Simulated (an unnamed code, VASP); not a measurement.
## Two plane-wave programs on Ga2As3

File INCAR:

```
SYSTEM = Ga2As3
PREC = Accurate ; ENCUT = 600
EDIFF = 1E-6 ; ISMEAR = 0
SIGMA = 0.1 ; LREAL = .FALSE.
LASPH = .TRUE. ; NELM = 100
ALGO = Normal ; ISIF = 3
LWAVE = .FALSE. ; LCHARG = .FALSE.
GGA = PE ; IBRION = 2
NSW = 90 ; EDIFFG = -0.04
```

Contents of KPOINTS:

```
Automatic mesh
0
G
  3 3 3
  0 0 0
```

POSCAR

```
Ga2As3
1.0
    3.1582285983      1.8234041314      5.7484503220
   -3.1582285983      1.8234041314      5.7484503220
    0.0000000000     -3.6468082629      5.7484503220
Ga As
4 6
Direct
    0.8521800000      0.8521800000      0.8521800000
    0.6478200000      0.6478200000      0.6478200000
    0.1478200000      0.1478200000      0.1478200000
    0.3521800000      0.3521800000      0.3521800000
    0.0562500000      0.4437500000      0.7500000000
    0.7500000000      0.0562500000      0.4437500000
    0.4437500000      0.7500000000      0.0562500000
    0.9437500000      0.5562500000      0.2500000000
    0.2500000000      0.9437500000      0.5562500000
    0.5562500000      0.2500000000      0.9437500000
```

Input for the unnamed code:

```yaml
crystal:
  lattice:
    - [3.1582285983, 1.8234041314, 5.748450322]
    - [-3.1582285983, 1.8234041314, 5.748450322]
    - [0.0, -3.6468082629, 5.748450322]
  atoms:
    - { symbol: Ga, position: [0.85218, 0.85218, 0.85218] }
    - { symbol: Ga, position: [0.64782, 0.64782, 0.64782] }
    - { symbol: Ga, position: [0.14782, 0.14782, 0.14782] }
    - { symbol: Ga, position: [0.35218, 0.35218, 0.35218] }
    - { symbol: As, position: [0.05625, 0.44375, 0.75] }
    - { symbol: As, position: [0.75, 0.05625, 0.44375] }
    - { symbol: As, position: [0.44375, 0.75, 0.05625] }
    - { symbol: As, position: [0.94375, 0.55625, 0.25] }
    - { symbol: As, position: [0.25, 0.94375, 0.55625] }
    - { symbol: As, position: [0.55625, 0.25, 0.94375] }
basis:
  ecutwfc: 420
kpoints:
  mp_grid: { grid: [3, 3, 3] }
hamiltonian:
  xc: pbe
scf:
  occupations: { method: gaussian, width: 0.1 }
  lower_state_search: "off"
output:
  forces: true
  stress: true
  eigenvalues: true
relax:
  adjacent_minimum: "off"
  f_tol: 0.04
  max_steps: 70
  cell: { stress_tol: 0.4 }
```

Alike in both runs: task relaxation of cell and atoms; functional PBE; k mesh 3 × 3 × 3; occupations gaussian, width 0.1 eV; no spin polarisation.

|  | VASP | unnamed code |
| --- | --- | --- |
| version | VASP 6.6.1 | unnamed code |
| potentials or method | VASP PAW PBE potentials, release 64 (Ga_d, As) | scalar-relativistic, plane waves, PAW |
| plane-wave cutoff (eV) | 600 | 420 |
| valence electrons in the cell | 82 | 142 |

VASP gave:

- gap on the k mesh at the Fermi level, each at its own relaxed structure (eV): none
- relaxed volume (Å³/atom): 23.11
- relaxed length of the cell vector where the two differ most in proportion (Å): 7.655

Q: What did the unnamed code give for the same quantities?

A: gap on the k mesh at the Fermi level, each at its own relaxed structure (eV): none; relaxed volume (Å³/atom): 22.97; relaxed length of the cell vector where the two differ most in proportion (Å): 7.519.

A gap of «none» marks a metal or a gap that the smearing closes. VASP's potentials hold 82 valence electrons a cell and the unnamed code's 142, so a difference there can come from the potentials and not from the codes.

The k mesh is coarse, so the values compare programs but aren't converged. Noted on VASP's run: the volume moved by over 15 %.

Time and hardware:

- unnamed code: 31 s of wall time on 1 thread of an Intel Xeon 6975P-C (Granite Rapids), started by `dft run input.yaml --threads 1 --pin off --max-ram 2560MiB --backend cpu --events-out ev --progress --plain --runs-dir out`.

Each time is that of a single run on a host shared with other jobs, which can slow it. The unnamed code's time covers its whole relaxation, of 7 steps. The unnamed code was a development build. These times show the scale of the cost.
